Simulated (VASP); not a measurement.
Pa, 1 atom in the cell. It takes space group I4/mmm (No. 139, tetragonal). Conventional cell: a = 3.937 Å, b = 3.937 Å, c = 3.200 Å, α = 90.00°, β = 90.00°, γ = 90.00°. Within 4.2 Å of Pa (site symmetry 4/mmm) lie 14 Pa at 3.20 to 3.94 Å. 

| Quantity | Value |
| --- | --- |
| Program | VASP 6.6.1 |
| Task | single point |
| Functional | PBE |
| Potentials or basis | VASP PAW PBE potentials, release 64 (Pa) |
| Cutoff | 520 eV |
| k mesh | 13 × 13 × 13 |
| Occupations | fermi-dirac, width 0.05 eV |
| Spin | no spin polarisation |
| Dipole correction | no |
| Further INCAR settings | ALGO = Normal; EDIFF = 1e-07; NBANDS = 12 |

Potentials or basis: VASP PAW PBE potentials, release 64 (Pa).

Launch:

```sh
$ cat potpaw_PBE.64/Pa/POTCAR > POTCAR
$ mpirun -np 1 vasp_std > vasp.out
```

Hardware: 1 thread of Intel(R) Xeon(R) 6975P-C (Granite Rapids) (shared host).

Estimate the wall time of this run.

Run time: 18 s on 1 thread of Intel(R) Xeon(R) 6975P-C (Granite Rapids), with other jobs on the host, peak memory 0.2 GiB. Counts: scf iterations 13, k points 196.
